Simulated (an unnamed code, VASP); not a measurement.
## Two plane-wave programs on Sn32HO31

```
Sn H O
1.0
    -7.59720   -7.59720    0.00000
     7.59720   -7.59720    0.00000
     0.00000    7.59720    9.68160
Sn H O
32 1 31
Direct
  0.93281 0.18449 0.62434
  0.93242 0.20073 0.13302
  0.69213 0.43987 0.62451
  0.93834 0.68672 0.12342
  0.43350 0.19161 0.62524
  0.68052 0.44266 0.12354
  0.93370 0.68451 0.61867
  0.43679 0.18551 0.12313
  0.68662 0.93749 0.12308
  0.19226 0.43347 0.62518
  0.44343 0.68074 0.12351
  0.68504 0.93391 0.61855
  0.18539 0.43686 0.12334
  0.43931 0.69148 0.62407
  0.20147 0.93262 0.13357
  0.18490 0.93255 0.62414
  0.81955 0.31251 0.37986
  0.56089 0.06728 0.38001
  0.81004 0.31369 0.87851
  0.56511 0.06817 0.87841
  0.81089 0.81058 0.87526
  0.31987 0.31899 0.38007
  0.56536 0.56456 0.87476
  0.81350 0.81296 0.37417
  0.06082 0.06085 0.38004
  0.30972 0.31016 0.87471
  0.56090 0.56094 0.37421
  0.06474 0.06491 0.87519
  0.31350 0.81016 0.87846
  0.06882 0.56528 0.87860
  0.31301 0.81899 0.37973
  0.06680 0.56057 0.37977
  0.96964 0.97019 0.93963
  0.00074 0.00045 0.51112
  0.00902 0.50003 0.50916
  0.49596 0.99578 0.99181
  0.74813 0.24773 0.49566
  0.99592 0.49603 0.99161
  0.50028 0.00890 0.50895
  0.75272 0.26174 0.01465
  0.51079 0.51061 0.51136
  0.75662 0.75602 0.00513
  0.24428 0.24381 0.48787
  0.49344 0.49318 0.98659
  0.74439 0.74426 0.48873
  0.24906 0.24930 0.00526
  0.26259 0.75322 0.01499
  0.24761 0.74752 0.49520
  0.75814 0.00533 0.00148
  0.00254 0.24861 0.50658
  0.74340 0.99783 0.49408
  0.99538 0.24304 0.00040
  0.75093 0.49599 0.49402
  0.00572 0.75805 0.00078
  0.24351 0.99635 0.00163
  0.50483 0.25792 0.50676
  0.75023 0.50409 0.00245
  0.99869 0.74374 0.49547
  0.24823 0.00145 0.50530
  0.49729 0.25129 0.00060
  0.25723 0.50354 0.50504
  0.50372 0.74902 0.00055
  0.25237 0.49844 0.00224
  0.49677 0.75143 0.49525
```

Alike in both runs: task single point; functional PBE; k mesh 1 × 1 × 1; occupations gaussian, width 0.05 eV; collinear spin.

|  | VASP | unnamed code |
| --- | --- | --- |
| version | VASP 6.6.1 | unnamed code |
| potentials or method | VASP PAW PBE potentials, release 64 (Sn_d, H, O) | scalar-relativistic, plane waves, PAW |
| plane-wave cutoff (eV) | 520 | 420 |
| valence electrons in the cell | 635 | 635 |

The unnamed code gave:

```
gap on the k mesh at the Fermi level (eV) : 0.13
rms of the force components (eV/Å)        : 0.008
net moment per atom (μB)                  : 0.01
```

Task: What did VASP give for the same quantities?

Result: gap on the k mesh at the Fermi level (eV): 0.13; rms of the force components (eV/Å): 0.030; net moment per atom (μB): 0.01.

Atom by atom the forces differ by 0.031 eV/Å (rms over components). The unnamed code's warnings: stability check not made.

Time and hardware:

- unnamed code: 159 s of wall time on 8 threads of an Arm Neoverse N1, started by `dft run input.yaml --threads 8 --pin off --max-ram 16384MiB --backend cpu --events-out ev --progress --plain --runs-dir out`.

Each run was timed once on a shared host, so it is rough. A time includes anything else that the run computed. The unnamed code was a development build. These times show the scale of the cost.
